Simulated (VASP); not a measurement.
Set up this calculation in VASP 6.6.1, as the native input.

| Quantity | Value |
| --- | --- |
| Task | relaxation of shape and atoms at fixed volume |
| Functional | PBE |
| Dispersion | D3(BJ) |
| Potentials or basis | VASP PAW PBE potentials, release 64 (Hf_pv, B) |
| Cutoff | 600 eV |
| k mesh | 15 × 15 × 12 |
| Occupations | gaussian, width 0.1 eV |
| Spin | no spin polarisation |
| Dipole correction | no |
| Further INCAR settings | ALGO = Normal; EDIFF = 1e-06; IBRION = 2; EDIFFG = -0.01; NSW = 50; ISIF = 4 |

The structure of HfB2 lies in POSCAR:

```
HfB2
1.0
    3.0300202281      0.0000000000      0.0000000000
   -1.5150101140      2.6240744915      0.0000000000
    0.0000000000      0.0000000000      3.3382687241
Hf B
1 2
Direct
    0.0000000000      0.0000000000      0.0000000000
    0.3333333333      0.6666666667      0.5000000000
    0.6666666667      0.3333333333      0.5000000000
```

One way to write it, as run:

INCAR

```
PREC = Accurate
ENCUT = 600
EDIFF = 1E-6
ISMEAR = 0
SIGMA = 0.1
LREAL = False
LASPH = True
NELM = 100
ALGO = Normal
ISIF = 4
LWAVE = False
LCHARG = False
GGA = PE
IVDW = 12
IBRION = 2
NSW = 50
EDIFFG = -0.01
```

KPOINTS

```
regular mesh
0
Gamma
  15 15 12
```

Potentials or basis: VASP PAW PBE potentials, release 64 (Hf_pv, B).

Run with:

```console
$ cat potpaw_PBE.64/Hf_pv/POTCAR potpaw_PBE.64/B/POTCAR > POTCAR
$ mpirun -np 1 vasp_std > vasp.out
```

It gave:

```
Pressure after relaxing    : 29.5 GPa
Band gap on the k mesh     : zero (bands 8 and 9 overlap by 1.12 eV)
Dispersion energy per atom : -0.406 eV
```

Caveat: spin-orbit coupling is left out, which moves the levels of the heavy elements.

Wall time 25 s on 1 thread of Intel(R) Xeon(R) 6975P-C (Granite Rapids) (shared host), peak memory 0.22 GiB.
